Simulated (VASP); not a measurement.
# Rh (Fm-3m) in VASP: notebook

The runs below take Rh through relaxation of cell and atoms, single point, with r2SCAN+D4, PBE+D3(BJ).

Program: VASP 6.6.1. These are calculated values, not measurements. Logs are shortened: lines on timing, memory, paths and dates and some standing lists are left out, and cuts for length are marked.

### Step 1. The cell of the first run

Symmetry: Fm-3m, No. 225, cubic system. The conventional cell has a = 3.796 Å, b = 3.796 Å, c = 3.796 Å, α = 90.00°, β = 90.00°, γ = 90.00°. Within 3.5 Å of Rh (site symmetry m-3m) lie 12 Rh at 2.68 Å.

### Step 2. Relaxation of cell and atoms, r2SCAN+D4

File POSCAR:

```
Rh
1.0
    0.0000000000      1.8978500000      1.8978500000
    1.8978500000      0.0000000000      1.8978500000
    1.8978500000      1.8978500000      0.0000000000
Rh
1
Direct
    0.0000000000      0.0000000000      0.0000000000
```

File INCAR.step1:

```
SYSTEM = Rh
ALGO = Normal
EDIFF = 1E-5
EDIFFG = -0.005
ENCUT = 550
GGA = PE
GGA_COMPAT = .False.
IBRION = 2
ISIF = 3
ISMEAR = 1
LASPH = .True.
LCHARG = .False.
LREAL = .False.
LWAVE = .True.
NELM = 120
NELMIN = 4
NSW = 100
PREC = Accurate
SIGMA = 0.05
```

File INCAR.step2:

```
SYSTEM = Rh
ALGO = Normal
EDIFF = 1E-7
EDIFFG = -0.01
ENCUT = 550
GGA_COMPAT = .False.
IBRION = 2
ISIF = 3
ISMEAR = 1
ISTART = 1
IVDW = 13
LASPH = .True.
LCHARG = .False.
LMIXTAU = .True.
LREAL = .False.
LWAVE = .False.
METAGGA = R2SCAN
NELM = 120
NELMIN = 4
NSW = 80
PREC = Accurate
SIGMA = 0.05
VDW_A1 = 0.51559235
VDW_A2 = 5.77342911
VDW_S6 = 1.0
VDW_S8 = 0.6018749
```

File KPOINTS:

```
k-points
0
Gamma
  11 11 11
  0 0 0
```

Potentials or basis: VASP PAW PBE potentials, release 64 (Rh_pv).

The run is started by

```
$ cat potpaw_PBE.64/Rh_pv/POTCAR > POTCAR
$ cp INCAR.step1 INCAR
$ mpirun -np 1 vasp_std > vasp.out
$ cp INCAR.step2 INCAR
$ mpirun -np 1 vasp_std > vasp.out
```

OUTCAR:

```text
SYSTEM = Rh
   EDIFF = 1E-7
   EDIFFG = -0.01
   ENCUT = 550
   IBRION = 2
   ISIF = 3
   ISMEAR = 1
   ISTART = 1
   IVDW = 13
   LASPH = .True.
   LREAL = .False.
   METAGGA = R2SCAN
   NELM = 120
   NELMIN = 4
   NSW = 80
   PREC = Accurate

 ion  position               nearest neighbor table
   1  0.000  0.000  0.000-

  LATTYP: Found a face centered cubic cell.
 ALAT       =     3.7957000000

  Lattice vectors:

 A1 = (   0.0000000000,   1.8978500000,   1.8978500000)
 A2 = (   1.8978500000,   0.0000000000,   1.8978500000)
 A3 = (   1.8978500000,   1.8978500000,   0.0000000000)

Analysis of symmetry for initial positions (statically):
=====================================================================
 Subroutine PRICEL returns:
 Original cell was already a primitive cell.

 Routine SETGRP: Setting up the symmetry group for a
 face centered cubic supercell.

 Subroutine GETGRP returns: Found 48 space group operations
 (whereof 48 operations were pure point group operations)
 out of a pool of 48 trial point group operations.

The static configuration has the point symmetry O_h .

Analysis of symmetry for dynamics (positions and initial velocities):
=====================================================================
 Subroutine PRICEL returns:
 Original cell was already a primitive cell.

 Routine SETGRP: Setting up the symmetry group for a
 face centered cubic supercell.

 Subroutine GETGRP returns: Found 48 space group operations
 (whereof 48 operations were pure point group operations)
 out of a pool of 48 trial point group operations.

The dynamic configuration has the point symmetry O_h .

 Subroutine INISYM returns: Found 48 space group operations
 (whereof 48 operations are pure point group operations),
 and found     1 'primitive' translations

----------------------------------------------------------------------------------------

                                     Primitive cell

  volume of cell :      13.6715

  direct lattice vectors                    reciprocal lattice vectors
     0.000000000  1.897850000  1.897850000    -0.263456016  0.263456016  0.263456016
     1.897850000  0.000000000  1.897850000     0.263456016 -0.263456016  0.263456016
     1.897850000  1.897850000  0.000000000     0.263456016  0.263456016 -0.263456016

  length of vectors
     2.683965209  2.683965209  2.683965209     0.456319205  0.456319205  0.456319205

  position of ions in fractional coordinates (direct lattice)
     0.000000000  0.000000000  0.000000000

  ion indices of the primitive-cell ions
   primitive index   ion index
                 1           1

----------------------------------------------------------------------------------------

 KPOINTS: k-points

Automatic generation of k-mesh.
 Grid dimensions read from file:
 generate k-points for:   11   11   11

 Generating k-lattice:

  Cartesian coordinates                     Fractional coordinates (reciprocal lattice)
    -0.023950547  0.023950547  0.023950547     0.090909091  0.000000000  0.000000000
     0.023950547 -0.023950547  0.023950547     0.000000000  0.090909091  0.000000000
     0.023950547  0.023950547 -0.023950547     0.000000000  0.000000000  0.090909091

  Length of vectors
     0.041483564  0.041483564  0.041483564

  Shift w.r.t. Gamma in fractional coordinates (k-lattice)
     0.000000000  0.000000000  0.000000000

 Subroutine IBZKPT returns following result:
 ===========================================

 Found     56 irreducible k-points:

 Following reciprocal coordinates:
            Coordinates               Weight
  0.000000  0.000000  0.000000      1.000000
  0.090909  0.000000  0.000000      8.000000
  0.181818  0.000000  0.000000      8.000000
  0.272727  0.000000  0.000000      8.000000
  0.363636  0.000000  0.000000      8.000000
  0.454545  0.000000  0.000000      8.000000
[... 16 lines left out ...]
 -0.272727  0.181818  0.000000     24.000000
 -0.181818  0.181818  0.000000     12.000000
 [... further k-points ...]
   k-points           NKPTS =     56   k-points in BZ     NKDIM =     56   number of bands    NBANDS=     11
   number of dos      NEDOS =    301   number of ions     NIONS =      1
   total plane-waves  NPLWV =  13824
   dimension x,y,z NGX =    24 NGY =   24 NGZ =   24
   dimension x,y,z NGXF=    48 NGYF=   48 NGZF=   48
   ions per type =               1
   NGX,Y,Z   is equivalent  to a cutoff of  14.87, 14.87, 14.87 a.u.
   NGXF,Y,Z  is equivalent  to a cutoff of  29.73, 29.73, 29.73 a.u.
 SYSTEM =  Rh
   PREC   = accura    normal or accurate (medium, high low for compatibility)
   ISTART =      1    job   : 0-new  1-cont  2-samecut
   ICHARG =      0    charge: 1-file 2-atom 10-const
   ISPIN  =      1    spin polarized calculation?
   LNONCOLLINEAR =      F non collinear calculations
   LSORBIT =      F    spin-orbit coupling
   LASPH  =      T    aspherical Exc in radial PAW
   ENCUT  =  550.0 eV  40.42 Ry    6.36 a.u.   5.13  5.13  5.13*2*pi/ulx,y,z
   NELM   =    120;   NELMIN=  4; NELMDL=  0     # of ELM steps
   EDIFF  = 0.1E-06   stopping-criterion for ELM
   LREAL  =      F    real-space projection
   EDIFFG = -.1E-01   stopping-criterion for IOM
   NSW    =     80    number of steps for IOM
   IBRION =      2    ionic relax: 0-MD 1-quasi-New 2-CG
   NFREE  =      1    steps in history (QN), initial steepest desc. (CG)
   ISIF   =      3    stress and relaxation
   ISYM   =      2    0-nonsym 1-usesym 2-fastsym
   POTIM  = 0.5000    time-step for ionic-motion
   TEBEG  =    0.0;   TEEND  =   0.0 temperature during run
   PSTRESS=    0.0 pullay stress
   NELECT =      15.0000    total number of electrons
   NUPDOWN=      -1.0000    fix difference up-down
   EMIN   =  10.00;   EMAX   =-10.00  energy-range for DOS
   EFERMI =   0.00;   METHOD = LEGACY
   ISMEAR =     1;   SIGMA  =   0.05  broadening in eV -4-tet -1-fermi 0-gaus
   EFERMI_NEDOS =   21; number of points for ismear=-14 and -15
   IALGO  =     38    algorithm
   IMIX   =      4    mixing-type and parameters
     AMIX     =   0.40;   BMIX     =  1.00
     AMIX_MAG =   1.60;   BMIX_MAG =  1.00
  volume/ion in A,a.u.               =      13.67        92.26
  Fermi-wavevector in a.u.,A,eV,Ry     =   1.688496  3.190795 38.790465  2.851019
  Thomas-Fermi vector in A             =   2.770792
   LORBIT       =      0    0 simple, 1 ext, 2 COOP (PROOUT), +10 PAW based schemes
   METAGGA = R2SCAN    functional components
   LHFCALC =     F    Hartree Fock is set to
   AEXX    =    0.0000 exact exchange contribution
   IVDW    =    13    specifies the selected vdW correction
   LEPSILON=     F    determine dielectric tensor
   LRPA    =     F    only Hartree local field effects (RPA)
 conjugate gradient relaxation of ions
 non-spin polarized calculation
 Methfessel and Paxton  Order N= 1 SIGMA  =   0.05
  energy-cutoff  :      550.00
  volume of cell :       13.67
 maximum number of plane-waves:       415
 NGX is ok and might be reduce to    24

--------------------------------------- Ionic step        1  -------------------------------------------

 number of electron      15.0000002 magnetization

 Free energy of the ion-electron system (eV)
  ---------------------------------------------------
  ext. energy  EPLUGINS =         0.00000000
  ---------------------------------------------------
  free energy    TOTEN  =       -24.12672150 eV

  energy without entropy =      -24.12633058  energy(sigma->0) =      -24.12659119

------------------------ aborting loop because EDIFF is reached ----------------------------------------

  DFT-D4 for vdW energy calculation

  Edisp (eV):   -0.28265

  FORCE on cell =-STRESS in cart. coord.  units (eV):
  Direction    XX          YY          ZZ          XY          YZ          ZX
  --------------------------------------------------------------------------------------
  -------------------------------------------------------------------------------------
  Total      -0.02060    -0.02060    -0.02060     0.00000    -0.00000    -0.00000
  in kB      -2.41368    -2.41368    -2.41368     0.00000    -0.00000    -0.00000
  external pressure =       -2.41 kB  Pullay stress =        0.00 kB
[... 59 lines left out ...]
  energy  without entropy=      -24.4089459820  energy(sigma->0) =      -24.40920357

--------------------------------------- Ionic step        3  -------------------------------------------

 number of electron      15.0000002 magnetization

 Free energy of the ion-electron system (eV)
  ---------------------------------------------------
  ext. energy  EPLUGINS =         0.00000000
  ---------------------------------------------------
  free energy    TOTEN  =       -24.12649830 eV

  energy without entropy =      -24.12610927  energy(sigma->0) =      -24.12636862

 E-fermi :  11.8527     XC(G=0): -15.2461

 val. band max:       11.8273040887   @ k =   0.4545   0.2727   0.0909
 cond. band min:      11.8623623058   @ k =   0.3636   0.0000   0.0000
 fundamental gap:      0.0350582171
 Fermi energy:        11.8527117567

 k-point     1 :       0.0000    0.0000    0.0000
  band No.  band energies     occupation
      1     -35.9164      2.00000
      2     -35.9164      2.00000
      3     -35.9164      2.00000
      4       3.6320      2.00000
      5       8.6677      2.00000
      6       8.6677      2.00000
      7       8.6677      2.00000
      8      10.7908      2.00000
      9      10.7908      2.00000
     10      28.5643      0.00000
     11      29.2955      0.00000
[... 309 lines left out ...]
 k-point    24 :      -0.1818    0.1818    0.0000
  band No.  band energies     occupation
      1     -36.3630      2.00000
      2     -36.1058      2.00000
      3     -35.9727      2.00000
      4       6.4322      2.00000
      5       7.7141      2.00000
      6       8.8593      2.00000
      7       9.8578      2.00000
      8       9.8681      2.00000
      9      12.6007     -0.00000
     10      28.1647      0.00000
     11      29.2969      0.00000

 [... further k-points ...]

------------------------ aborting loop because EDIFF is reached ----------------------------------------

  DFT-D4 for vdW energy calculation

  Edisp (eV):   -0.28289

  FORCE on cell =-STRESS in cart. coord.  units (eV):
  Direction    XX          YY          ZZ          XY          YZ          ZX
  --------------------------------------------------------------------------------------
  -------------------------------------------------------------------------------------
  Total      -0.00001    -0.00001    -0.00001     0.00000    -0.00000    -0.00000
  in kB      -0.00144    -0.00144    -0.00144     0.00000    -0.00000    -0.00000
  external pressure =       -0.00 kB  Pullay stress =        0.00 kB
[... 16 lines left out ...]
  FREE ENERGIE OF THE ION-ELECTRON SYSTEM (eV)
  ---------------------------------------------------
  free  energy   TOTEN  =       -24.4093845513 eV

  energy  without entropy=      -24.4089955183  energy(sigma->0) =      -24.40925487

 reached required accuracy - stopping structural energy minimisation
```

Run time: 5.2 min. Hardware: 1 thread of Intel Xeon 8481C, shared host; peak memory 0.15 GiB.

What came out:

```yaml
Free_energy: -24.4094 eV
Relaxed_volume: 13.66 Å³/atom
Relaxed_cell: a = 2.683 Å, b = 2.683 Å, c = 2.683 Å, α = 60.00°, β = 60.00°, γ = 60.00°
Space_group_after_relaxing_to_0.1_Å: Fm-3m (No. 225)
Energy_gained_by_relaxing: 0.0 meV/atom
Ionic_steps: 3
Pressure_after_relaxing: 0.0 GPa
Band_gap_on_the_k_mesh: zero (an odd number of electrons rules out a gap without spin polarisation)
Dispersion_energy_per_atom: -0.283 eV
```

Final structure:
```yaml
crystal:
  lattice:
    - [0.00000, 1.89720, 1.89720]
    - [1.89720, 0.00000, 1.89720]
    - [1.89720, 1.89720, 0.00000]
  atoms:
    - { symbol: Rh, position: [0.00000, 0.00000, 0.00000] }
```

Caveat: the PAW data sets were made with another functional, which shifts forces and pressure a little.

### Step 3. Single point, PBE+D3(BJ)

File INCAR:

```
PREC = Accurate
ENCUT = 500
EDIFF = 1E-6
ISMEAR = 1
SIGMA = 0.05
LREAL = F
LASPH = T
NELM = 120
ALGO = Normal
ISIF = 2
LWAVE = F
LCHARG = T
GGA = PE
IVDW = 12
LELF = T
LVHAR = T
NBANDS = 14
GGA_COMPAT = F
```

File KPOINTS:

```
regular mesh
0
Gamma
  11 11 11
```

File POSCAR:

```
Rh
1.0
    0.0000000000      1.8974391125      1.8974391125
    1.8974391125      0.0000000000      1.8974391125
    1.8974391125      1.8974391125      0.0000000000
Rh
1
Direct
    0.0000000000      0.0000000000      0.0000000000
```

Potentials or basis: VASP PAW PBE potentials, release 64 (Rh_pv).

The run is started by

```
$ cat potpaw_PBE.64/Rh_pv/POTCAR > POTCAR
$ mpirun -np 1 vasp_std > vasp.out
```

Wall time 7.3 s (1 thread of Intel Xeon 8481C, shared host); peak memory 0.14 GiB.

It converged, with:

* Free energy: -7.8893 eV
* Pressure: 0.1 GPa
* Band gap on the k mesh: zero (an odd number of electrons rules out a gap without spin polarisation)
* Dispersion energy per atom: -0.652 eV

Levels at points of the mesh, in eV from the Fermi level:
```csv
k point,band 4,band 5,band 6,band 7,band 8,band 9,band 10,band 11
"(0.00, 0.00, 0.00)",-7.99,-3.08,-3.08,-3.08,-0.97,-0.97,16.00,20.58
```

The gap in the log of VASP goes by the Fermi energy; the results here count the filled bands.